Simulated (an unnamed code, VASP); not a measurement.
ZrO2: VASP beside the unnamed code

The input INCAR:

```
SYSTEM = ZrO2
PREC     = Accurate       ! precision mode
ENCUT    = 520            ! plane-wave cutoff, eV
EDIFF    = 1E-8           ! SCF threshold, eV
ISMEAR   = -1             ! smearing method
SIGMA    = 0.02           ! smearing width, eV
LREAL    = .False.        ! projectors in reciprocal space
LASPH    = .True.         ! aspherical terms in the spheres
NELM     = 100            ! most SCF steps
ALGO     = Normal         ! electronic algorithm
ISIF     = 2              ! what is computed and relaxed
LWAVE    = .False.        ! write WAVECAR
LCHARG   = .False.        ! write CHGCAR
GGA      = PE             ! functional
LEFG     = .True.       
NBANDS   = 60             ! bands
```

The input KPOINTS:

```
regular mesh
0
Gamma
  4 5 5
  0 0 0
```

POSCAR

```
ZrO2
1.0
    5.2600000000      0.0000000000      0.0000000000
    0.0000000000      5.0680000000      0.0000000000
    0.0000000000      0.0000000000      5.0770000000
Zr O
4 8
Direct
    0.9700000000      0.7330000000      0.7500000000
    0.0300000000      0.2670000000      0.2500000000
    0.4700000000      0.2670000000      0.7500000000
    0.5300000000      0.7330000000      0.2500000000
    0.6390000000      0.9320000000      0.8940000000
    0.3610000000      0.0680000000      0.3940000000
    0.1390000000      0.0680000000      0.8940000000
    0.8610000000      0.9320000000      0.3940000000
    0.7710000000      0.4630000000      0.0000000000
    0.2290000000      0.5370000000      0.5000000000
    0.2710000000      0.5370000000      0.0000000000
    0.7290000000      0.4630000000      0.5000000000
```

Input for the unnamed code:

```yaml
crystal:
  lattice:
    - [5.26, 0.0, 0.0]
    - [0.0, 5.068, 0.0]
    - [0.0, 0.0, 5.077]
  atoms:
    - { symbol: Zr, position: [0.97, 0.733, 0.75] }
    - { symbol: Zr, position: [0.03, 0.267, 0.25] }
    - { symbol: Zr, position: [0.47, 0.267, 0.75] }
    - { symbol: Zr, position: [0.53, 0.733, 0.25] }
    - { symbol: O, position: [0.639, 0.932, 0.894] }
    - { symbol: O, position: [0.361, 0.068, 0.394] }
    - { symbol: O, position: [0.139, 0.068, 0.894] }
    - { symbol: O, position: [0.861, 0.932, 0.394] }
    - { symbol: O, position: [0.771, 0.463, 0.0] }
    - { symbol: O, position: [0.229, 0.537, 0.5] }
    - { symbol: O, position: [0.271, 0.537, 0.0] }
    - { symbol: O, position: [0.729, 0.463, 0.5] }
kpoints:
  mp_grid: { grid: [4, 5, 5] }
scf:
  occupations: { method: fermi_dirac, width: 0.02 }
hamiltonian:
  xc: pbe
  pseudopotentials: { kind: paw }
output:
  forces: true
  stress: true
  populations: true
  efg:
    quadrupole_moments_barn: { Zr: -0.176, O: -0.02558 }
    contact_densities: true
```

Alike in both runs: task electric field gradients; functional PBE; k mesh 4 × 5 × 5; occupations fermi-dirac, width 0.02 eV; no spin polarisation.

|  | VASP | unnamed code |
| --- | --- | --- |
| version | VASP 6.6.1 | unnamed code |
| potentials or method | VASP PAW PBE potentials, release 64 (Zr_sv, O) | plane-wave PAW, scalar-relativistic |
| plane-wave cutoff (eV) | 520 | 420 |
| valence electrons in the cell | 96 | 96 |

|  | VASP | unnamed code | unnamed code less VASP |
| --- | --- | --- | --- |
| gap on the k mesh at the Fermi level (eV) | 3.87 | 3.88 | +0.006 |
| pressure (GPa) | 6.5 | 6.2 | -0.35 |
| traceless stress, the component that is largest in VASP (GPa) | -0.76 | -0.80 | -0.041 |
| rms of the force components (eV/Å) | 0.119 | 0.120 | +0.0009 |
| size of Vzz on the site where it differs most (V/Å²) | 22.3 | 23.5 | +1.22 |

Atom by atom the forces differ by 0.006 eV/Å (rms over components).

Run times:

|  | VASP | unnamed code |
| --- | --- | --- |
| wall time | not given | 33 s |
| run on | 1 core | 1 thread |
| processor | Intel Xeon Platinum 8488C (Sapphire Rapids) | Arm Neoverse V1 |
| launch command | `mpirun -np 1 vasp_std > vasp.out` | `dft run input.yaml --threads 1 --pin off --max-ram 2560MiB --backend cpu --events-out ev --progress --plain --runs-dir out` |

Each run was timed once on a host shared with other jobs, which can slow it. A run may also have computed things that aren't shown. The unnamed code was a development build. These times show the scale of the cost.
